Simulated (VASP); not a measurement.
# InGa15As15 (a cell with a defect) in VASP: a series of runs

Runs on InGa15As15 (a cell with a defect). Level: PBE. Tasks: single point.

Everything below comes from runs of VASP 6.6.1. Logs are shortened: lines on timing, memory, paths and dates and some standing lists are left out, and cuts for length are marked.

## (1) The cell of the first run

The cell holds a defect, 31 atoms: a = 9.812 Å, b = 9.812 Å, c = 9.812 Å, α = 109.47°, β = 109.47°, γ = 109.47°.

## (2) Single point, PBE, collinear spin

The input, INCAR:

```
PREC = Accurate
ENCUT = 400
EDIFF = 1E-6
ISMEAR = -1
SIGMA = 0.01
LREAL = Auto
LASPH = T
NELM = 200
ALGO = Normal
ISIF = 2
LWAVE = F
LCHARG = F
ISPIN = 2
MAGMOM = 0 0 0.1 0.02 0.02 0 0 0.02 0 0 0 0 0 0 0.01 0.02 0.02 0.03 0.01 0.04 0 0.01 0.03 0.03 0.01 0 0.02 0.01 0.03 0.03 0.02
LORBIT = 11
NUPDOWN = 1.0
GGA = PE
NBANDS = 166
GGA_COMPAT = F
```

The input, KPOINTS:

```
Automatic mesh
0
Gamma
  1 1 1
  0.25 0.25 0.25
```

The input, POSCAR:

```
InGa15As15
1.0
   -5.6649742000      5.6649742000     -5.6649742000
    5.6649742000      5.6649742000      5.6649742000
    5.6649742000     -5.6649742000     -5.6649742000
Ga In As
15 1 15
Direct
    0.0040058435      0.0023383160      0.0208926812
    0.0041363825      0.2292790671      0.7333804804
   -0.0061641057      0.4654308929      0.4997705903
   -0.0144311337      0.7567242760      0.2673734154
    0.2189837864     -0.0105669502      0.7335041349
    0.2495171117      0.5089092904      0.2472876222
    0.2645602517      0.7594123730      0.0042452974
    0.4864006265      0.0303536246      0.5003397015
    0.5067049555      0.2487302590      0.2327262144
    0.4837069690      0.4819699797     -0.0201628456
    0.5025007881      0.7617744314      0.7534206422
    0.7719254926     -0.0021007157      0.2681492353
    0.7607258829      0.2556291430     -0.0036164331
    0.7746401563      0.5164727846      0.7679419793
    0.7326259315      0.7435317181      0.5001840962
    0.3350819321      0.2226598843      0.5003277861
   -0.0208704393     -0.0177911666      0.7624401890
    0.0022192511      0.5047962090      0.2610088674
    0.0231855425      0.7630223629      0.0298228190
    0.0720237172      0.0551829521      0.5003093394
    0.2636335043      0.2604483177      0.2382761072
    0.2419587365      0.4939684456     -0.0161745662
    0.2411920075      0.7434341890      0.7393788307
    0.5201777441      0.0093275800      0.2552558845
    0.4938478802      0.2337055657     -0.0289110761
    0.5259575586      0.5224761659      0.7623898799
    0.4900817554      0.7714019245      0.5004438502
    0.7583145745      0.0105606836      0.0167353807
    0.7653076337      0.2543065421      0.7452612935
    0.7507911510      0.4975719925      0.5002384653
    0.7169621355      0.7209743338      0.2382302112
```

Potentials or basis: VASP PAW PBE potentials, release 64 (Ga_d, In_d, As).

Run with:

```sh
$ cat potpaw_PBE.64/Ga_d/POTCAR potpaw_PBE.64/In_d/POTCAR potpaw_PBE.64/As/POTCAR > POTCAR
$ mpirun -np 1 vasp_std > vasp.out
```

OUTCAR:

```text
PREC = Accurate
   ENCUT = 400
   EDIFF = 1E-6
   ISMEAR = -1
   LREAL = Auto
   LASPH = T
   NELM = 200
   ISIF = 2
   ISPIN = 2
   LORBIT = 11
   NUPDOWN = 1.0
   GGA = PE

 ion  position               nearest neighbor table
   1  0.004  0.002  0.021-  17 2.40  28 2.43  21 2.43  19 2.44
   2  0.004  0.229  0.733-  22 2.47  29 2.47  17 2.48  20 2.79
   3  0.994  0.465  0.500-  30 2.51  18 2.52  23 2.52
   4  0.986  0.757  0.267-  31 2.44  19 2.50  18 2.51  20 2.67
   5  0.219  0.989  0.734-  17 2.44  25 2.50  23 2.51  20 2.67
   6  0.250  0.509  0.247-  21 2.46  18 2.46  27 2.48  22 2.51
   7  0.265  0.759  0.004-  22 2.47  19 2.47  24 2.47  23 2.48
   8  0.486  0.030  0.500-  29 2.49  24 2.49  27 2.55  16 2.76
   9  0.507  0.249  0.233-  21 2.44  24 2.47  25 2.48  30 2.50
[... 8 lines left out ...]
  18  0.002  0.505  0.261-   6 2.46  13 2.48   4 2.51   3 2.52
  19  0.023  0.763  0.030-   1 2.44   7 2.47  14 2.48   4 2.50
  20  0.072  0.055  0.500-  16 2.56   4 2.67   5 2.67  12 2.78   2 2.79
  21  0.264  0.260  0.238-   1 2.43   9 2.44   6 2.46  16 2.62
  22  0.242  0.494  0.984-  10 2.43   7 2.47   2 2.47   6 2.51
  23  0.241  0.743  0.739-  11 2.46   7 2.48   5 2.51   3 2.52
  24  0.520  0.009  0.255-  12 2.47   9 2.47   7 2.47   8 2.49
  25  0.494  0.234  0.971-  10 2.45  13 2.47   9 2.48   5 2.50
  26  0.526  0.522  0.762-  10 2.43  14 2.44  11 2.46  16 2.62
  27  0.490  0.771  0.500-  11 2.48   6 2.48  15 2.49   8 2.55
  28  0.758  0.011  0.017-   1 2.43  13 2.47  12 2.47  11 2.51
  29  0.765  0.254  0.745-   2 2.47  14 2.47  13 2.48   8 2.49
  30  0.751  0.498  0.500-  15 2.48   9 2.50  14 2.50   3 2.51
  31  0.717  0.721  0.238-  10 2.40   4 2.44  15 2.45  12 2.48

  LATTYP: Found a body centered cubic cell.
 ALAT       =    11.3299484000

  Lattice vectors:

 A1 = (  -5.6649742000,   5.6649742000,  -5.6649742000)
 A2 = (   5.6649742000,   5.6649742000,   5.6649742000)
 A3 = (   5.6649742000,  -5.6649742000,  -5.6649742000)

Analysis of symmetry for initial positions (statically):
=====================================================================
 Subroutine PRICEL returns:
 Original cell was already a primitive cell.

 Routine SETGRP: Setting up the symmetry group for a
 body centered cubic supercell.

 Subroutine GETGRP returns: Found  1 space group operations
 (whereof  1 operations were pure point group operations)
 out of a pool of 48 trial point group operations.

The static configuration has the point symmetry C_1 .

Analysis of symmetry for dynamics (positions and initial velocities):
=====================================================================
 Subroutine PRICEL returns:
 Original cell was already a primitive cell.

 Routine SETGRP: Setting up the symmetry group for a
 body centered cubic supercell.

 Subroutine GETGRP returns: Found  1 space group operations
 (whereof  1 operations were pure point group operations)
 out of a pool of 48 trial point group operations.

The dynamic configuration has the point symmetry C_1 .

Analysis of structural, dynamic, and magnetic symmetry:
=====================================================================
 Subroutine PRICEL returns:
 Original cell was already a primitive cell.

 Routine SETGRP: Setting up the symmetry group for a
 body centered cubic supercell.

 Subroutine GETGRP returns: Found  1 space group operations
 (whereof  1 operations were pure point group operations)
 out of a pool of 48 trial point group operations.

The overall configuration has the point symmetry C_1 .

 Subroutine INISYM returns: Found  1 space group operations
 (whereof  1 operations are pure point group operations),
 and found     1 'primitive' translations

----------------------------------------------------------------------------------------

                                     Primitive cell

  volume of cell :     727.1999

  direct lattice vectors                    reciprocal lattice vectors
    -5.664974200  5.664974200 -5.664974200     0.000000000  0.088261655 -0.088261655
     5.664974200  5.664974200  5.664974200     0.088261655  0.088261655  0.000000000
     5.664974200 -5.664974200 -5.664974200     0.088261655  0.000000000 -0.088261655

  length of vectors
[... 102 lines left out ...]
   dimension x,y,z NGXF=   128 NGYF=  128 NGZF=  128
   ions per type =              15   1  15
   NGX,Y,Z   is equivalent  to a cutoff of  10.84, 10.84, 10.84 a.u.
   NGXF,Y,Z  is equivalent  to a cutoff of  21.69, 21.69, 21.69 a.u.
 SYSTEM =  unknown system
   PREC   = accura    normal or accurate (medium, high low for compatibility)
   ISTART =      0    job   : 0-new  1-cont  2-samecut
   ICHARG =      2    charge: 1-file 2-atom 10-const
   ISPIN  =      2    spin polarized calculation?
   LNONCOLLINEAR =      F non collinear calculations
   LSORBIT =      F    spin-orbit coupling
   LASPH  =      T    aspherical Exc in radial PAW
   ENCUT  =  400.0 eV  29.40 Ry    5.42 a.u.  16.00 16.00 16.00*2*pi/ulx,y,z
   NELM   =    200;   NELMIN=  2; NELMDL= -5     # of ELM steps
   EDIFF  = 0.1E-05   stopping-criterion for ELM
   LREAL  =      T    real-space projection
   EDIFFG = 0.1E-04   stopping-criterion for IOM
   NSW    =      0    number of steps for IOM
   IBRION =     -1    ionic relax: 0-MD 1-quasi-New 2-CG
   NFREE  =      0    steps in history (QN), initial steepest desc. (CG)
   ISIF   =      2    stress and relaxation
   ISYM   =      2    0-nonsym 1-usesym 2-fastsym
   POTIM  = 0.5000    time-step for ionic-motion
   TEBEG  =    0.0;   TEEND  =   0.0 temperature during run
   PSTRESS=    0.0 pullay stress
   NELECT =     283.0000    total number of electrons
   NUPDOWN=       1.0000    fix difference up-down
   EMIN   =  10.00;   EMAX   =-10.00  energy-range for DOS
   EFERMI =   0.00;   METHOD = LEGACY
   ISMEAR =    -1;   SIGMA  =   0.01  broadening in eV -4-tet -1-fermi 0-gaus
   EFERMI_NEDOS =   21; number of points for ismear=-14 and -15
   IALGO  =     38    algorithm
   IMIX   =      4    mixing-type and parameters
     AMIX     =   0.40;   BMIX     =  1.00
     AMIX_MAG =   1.60;   BMIX_MAG =  1.00
  volume/ion in A,a.u.               =      23.46       158.30
  Fermi-wavevector in a.u.,A,eV,Ry     =   1.195232  2.258662 19.437019  1.428581
  Thomas-Fermi vector in A             =   2.331203
   LORBIT       =     11    0 simple, 1 ext, 2 COOP (PROOUT), +10 PAW based schemes
   GGA     = PE    functional components
   LHFCALC =     F    Hartree Fock is set to
   AEXX    =    0.0000 exact exchange contribution
   IVDW    =     0    specifies the selected vdW correction
   LEPSILON=     F    determine dielectric tensor
   LRPA    =     F    only Hartree local field effects (RPA)
 spin polarized calculation
  energy-cutoff  :      400.00
  volume of cell :      727.20
 maximum number of plane-waves:     13172
 NGX is ok and might be reduce to    64
   NGX = 31   NGY = 31   NGZ = 31

 number of electron     283.0000004 magnetization       0.9999489

 Free energy of the ion-electron system (eV)
  ---------------------------------------------------
  ext. energy  EPLUGINS =         0.00000000
  ---------------------------------------------------
  free energy    TOTEN  =      -120.39956327 eV

  energy without entropy =     -120.39956327  energy(sigma->0) =     -120.39956327

 E-fermi :   3.6898     XC(G=0):  -9.4787

 val. band max:        3.8409192650   @ k =   0.2500   0.2500   0.2500
 cond. band min:       4.0283617658   @ k =   0.2500   0.2500   0.2500
 fundamental gap:      0.1874425007
 Fermi energy:         4.1182131544

 spin component 1

 k-point     1 :       0.2500    0.2500    0.2500
  band No.  band energies     occupation
      1     -11.1994      1.00000
      2     -11.1934      1.00000
      3     -11.1909      1.00000
      4     -11.1831      1.00000
      5     -11.1806      1.00000
      6     -11.1790      1.00000
[... 145 lines left out ...]
    152       5.9130      0.00000
    153       6.0789      0.00000
 Fermi energy:         3.6897714788

 spin component 2

 k-point     1 :       0.2500    0.2500    0.2500
  band No.  band energies     occupation
      1     -11.1951      1.00000
      2     -11.1885      1.00000
      3     -11.1864      1.00000
      4     -11.1804      1.00000
      5     -11.1773      1.00000
      6     -11.1747      1.00000
[... 145 lines left out ...]
    152       5.9338      0.00000
    153       6.1041      0.00000
 [bands above 153 left out]

------------------------ aborting loop because EDIFF is reached ----------------------------------------

  FORCE on cell =-STRESS in cart. coord.  units (eV):
  Direction    XX          YY          ZZ          XY          YZ          ZX
  --------------------------------------------------------------------------------------
  -------------------------------------------------------------------------------------
  Total        5.1508910     19.0199665      5.2831364     -4.4233609     -4.3886885     -1.8910915
  in kB       11.3485177     41.9050660     11.6398827     -9.7456130     -9.6692222     -4.1664801
  external PRESSURE =      21.6311555 kB  Pullay stress =       0.0000000 kB

 VOLUME and BASIS-vectors are now :
 -----------------------------------------------------------------------------
  energy-cutoff  :      400.00
  volume of cell :      727.20
      direct lattice vectors                 reciprocal lattice vectors
    -5.664974200  5.664974200 -5.664974200     0.000000000  0.088261655 -0.088261655
     5.664974200  5.664974200  5.664974200     0.088261655  0.088261655  0.000000000
     5.664974200 -5.664974200 -5.664974200     0.088261655  0.000000000 -0.088261655

 POSITION                                       TOTAL-FORCE (eV/Angst)
 -----------------------------------------------------------------------------------
      0.10891     -0.08242     -0.12780         0.005675     -0.002802      0.000827
      5.43001     -2.83229     -2.87915        -0.001462      0.007605      0.012136
     -0.16221      5.43552     -5.82459        -0.001633     -0.003938     -0.007666
      0.21826      8.35538     -2.81106        -0.012616      0.004781     -0.013815
      8.51986      2.69037      0.20929        -0.010858      0.004648     -0.001596
      2.87033      2.89559      0.06857         0.001141      0.001669     -0.004819
[... 23 lines left out ...]
      1.39936      4.23811     -4.26832        -0.001981      0.009240      0.001324
      1.37230      6.79630     -1.32684        -0.007907     -0.017244      0.010759
 -----------------------------------------------------------------------------------
    total drift:                                0.024069     -0.011121      0.028049

  FREE ENERGIE OF THE ION-ELECTRON SYSTEM (eV)
  ---------------------------------------------------
  free  energy   TOTEN  =      -120.3995632679 eV

  energy  without entropy=     -120.3995632679  energy(sigma->0) =     -120.39956327

 total charge

# of ion       s       p       d       tot
------------------------------------------
    1        0.879   0.837  10.000  11.717
    2        0.906   0.682   9.981  11.570
    3        0.958   0.617   9.964  11.539
    4        0.900   0.697   9.983  11.580
    5        0.900   0.695   9.983  11.579
    6        0.875   0.764   9.988  11.628
[... 23 lines left out ...]
   30        1.211   1.567   0.028   2.806
   31        1.221   1.595   0.037   2.852
--------------------------------------------------
tot         32.510  35.462 160.127 228.099

 magnetization (x)

# of ion       s       p       d       tot
------------------------------------------
    1        0.000   0.002   0.001   0.003
    2       -0.002   0.002   0.004   0.003
    3        0.052   0.066  -0.001   0.117
    4        0.004   0.019   0.001   0.024
    5        0.004   0.019   0.001   0.024
    6       -0.000   0.001   0.000   0.002
[... 23 lines left out ...]
   30        0.002   0.022   0.001   0.025
   31        0.000   0.018   0.000   0.019
--------------------------------------------------
tot          0.088   0.422   0.026   0.536
```

Run time: 15 min. Hardware: 1 thread of Intel Xeon 8259CL, shared host; peak memory 0.8 GiB.

What came out:

```yaml
Free_energy: -120.3996 eV
Pressure: 2.2 GPa
Largest_force: 0.028 eV/Å
Net_moment: 1.00 μB per cell
Site_moments: Ga +0.00, +0.12, +0.02, +0.03, +0.01 (each value once); In +0.04; As +0.02, +0.01, +0.04, +0.00, +0.03 (each value once) μB
Valence_electrons_inside_the_program's_atomic_spheres: Ga 11.72, 11.57, 11.54, 11.58, 11.63, 11.60, 11.64, 11.65 (each value once); In 11.49; As 2.85, 2.80, 2.82, 2.77, 2.84, 2.79, 2.81 (each value once)
```

Forces in eV/Å, atoms in the order of the input:
```
Ga   0.006 -0.003  0.001
Ga  -0.001  0.008  0.012
Ga  -0.002 -0.004 -0.008
Ga  -0.013  0.005 -0.014
Ga  -0.011  0.005 -0.002
Ga   0.001  0.002 -0.005
Ga  -0.004  0.002 -0.005
Ga   0.017 -0.011  0.018
Ga  -0.006  0.000 -0.005
Ga   0.007 -0.003  0.001
Ga   0.000  0.000  0.002
Ga   0.008  0.004 -0.005
Ga  -0.006  0.002 -0.001
Ga  -0.007 -0.004 -0.009
Ga  -0.004 -0.004 -0.002
In  -0.009  0.025 -0.010
As   0.004 -0.001 -0.005
As   0.005  0.003  0.001
As   0.002 -0.009  0.003
As   0.019  0.010  0.001
As   0.002 -0.013 -0.013
As   0.003 -0.010  0.002
As  -0.005  0.008  0.005
As   0.007  0.006 -0.002
As   0.003 -0.008  0.002
As  -0.011 -0.014  0.005
As   0.000  0.010  0.005
As   0.003 -0.009  0.002
As   0.001  0.012  0.013
As  -0.002  0.009  0.001
As  -0.008 -0.017  0.011
```

Stress tensor (GPa, compression positive):
```
 1.13 -0.97 -0.42
-0.97  4.19 -0.97
-0.42 -0.97  1.16
```

Caveat: the k points lie up to 0.78 Å⁻¹ apart; spin-orbit coupling is left out, which moves the levels of the heavy elements; the total moment is fixed, so each spin has its own Fermi level and the state may be an excited one.

(Continued in part 2 of 2.)
